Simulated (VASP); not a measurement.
**EuCl3NH3 (Eu(Cl)3(NH3)): single point with PBE**

Molecule: EuCl3NH3 (Eu(Cl)3(NH3)), in a box.

```xyz
8
Lattice="12.1800 0.0000 0.0000 0.0000 12.1800 0.0000 0.0000 0.0000 12.1800" Properties=species:S:1:pos:R:3 pbc="T T T"
Eu    6.5567    5.6224    6.5567
Cl    7.6790    7.6007    7.6790
Cl    4.5783    4.5000    7.6790
Cl    7.6790    4.5000    4.5783
N     5.1122    7.0668    5.1122
H     4.5000    7.6790    5.6591
H     5.6591    7.6790    4.5000
H     4.5000    6.5199    4.5000
```

| Item | Value |
| --- | --- |
| Program | VASP 6.6.1 |
| Task | single point |
| Functional | PBE |
| Potentials or basis | VASP PAW PBE potentials, release 64 (Eu, Cl, N, H) |
| Cutoff | 520 eV |
| k mesh | 1 × 1 × 1 |
| Occupations | gaussian, width 0.01 eV |
| Spin | collinear spin, ferromagnetic start |
| Starting moments | [6.0, 0.0, 0.0, 0.0, 0.0, 0.0, 0.0, 0.0] μB |
| Dipole correction | no |
| Further INCAR settings | ALGO = Normal; EDIFF = 1e-06; NBANDS = 37 |

* Largest force: 0.242 eV/Å
* Gap between the frontier levels: 0.01 eV
* Net moment: 6.00 μB per cell
* Site moments: Eu +6.13; Cl -0.09; N -0.01; H +0.00 μB
* Valence electrons inside the program's atomic spheres: Eu 14.58; Cl 5.12; N 3.98; H 0.71

Forces in eV/Å, atoms in the order of the input:
```
Eu   0.064 -0.064  0.064
Cl   0.077  0.136  0.077
Cl  -0.136 -0.077  0.077
Cl   0.077 -0.077 -0.136
N   -0.140  0.140 -0.140
H    0.019 -0.019  0.019
H    0.019 -0.019  0.019
H    0.019 -0.019  0.019
```

Levels at points of the mesh, in eV from the valence-band top:
Spin up:
```
           k point  band 23  band 24  band 25  band 26  band 27  band 28  band 29  band 30
(0.00, 0.00, 0.00)    -0.25    -0.20    -0.20     0.00     0.01     4.73     5.20     5.20
```
Spin down:
| k point | band 17 | band 18 | band 19 | band 20 | band 21 | band 22 | band 23 | band 24 |
| --- | --- | --- | --- | --- | --- | --- | --- | --- |
| (0.00, 0.00, 0.00) | -0.79 | -0.77 | -0.74 | -0.74 | 3.82 | 4.08 | 4.21 | 4.35 |

It took 12 min on 1 thread of Intel(R) Xeon(R) 6975P-C (Granite Rapids), with other jobs on the host, peak memory 2.2 GiB.

Caveat: spin-orbit coupling is left out, which moves the levels of the heavy elements; without U or exact exchange the f levels are misplaced, which can close gaps and shift moments and volumes. The state reached can hang on the start; a lower one may exist.
